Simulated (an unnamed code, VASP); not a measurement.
TaN in VASP and in the unnamed code

```
Ta N
1.0
     3.13446    0.00000    0.00000
    -1.56723    2.71452    0.00000
     0.00000    0.00000    6.08686
Ta N
2 2
Direct
  0.33333 0.66667 0.03128
  0.66667 0.33333 0.53128
  0.33333 0.66667 0.35372
  0.66667 0.33333 0.85372
```

Alike in both runs: task single point; functional r2SCAN; k mesh 18 × 18 × 10; occupations gaussian, width 0.1 eV; no spin polarisation.

```csv
,VASP,unnamed code
version,VASP 6.6.1,unnamed code
potentials or method,"VASP PAW PBE potentials, release 64 (Ta_pv, N)","scalar-relativistic, plane waves, PAW"
plane-wave cutoff (eV),520,500
valence electrons in the cell,32,36
```

|  | VASP | unnamed code | unnamed code less VASP |
| --- | --- | --- | --- |
| gap on the k mesh at the Fermi level (eV) | none | none | - |
| pressure (GPa) | 1.2 | 0.0 | -1.18 |
| traceless stress, the component that is largest in VASP (GPa) | 0.50 | -0.01 | -0.505 |
| rms of the force components (eV/Å) | 0.023 | 0.000 | -0.0228 |

VASP's potentials were made for PBE, not for r2SCAN. Atom by atom the forces differ by 0.023 eV/Å (rms over components). A gap of «none» marks a metal or a gap that the smearing closes. The functional is the same, so the differences come from potentials, cutoffs and numerics. VASP's potentials hold 32 valence electrons a cell and the unnamed code's 36, so a difference there can come from the potentials and not from the codes.

Neither program's run includes spin-orbit coupling.

How long it took:

- unnamed code: 13 s of wall time on 1 thread of an AMD EPYC 9R45 (Zen 5), started by `dft run input.yaml --threads 1 --pin off --max-ram 2560MiB --backend cpu --events-out ev --progress --plain --runs-dir out`.

Each run was timed once on a shared host, so it is rough. A time includes anything else that the run computed. The unnamed code was a development build.
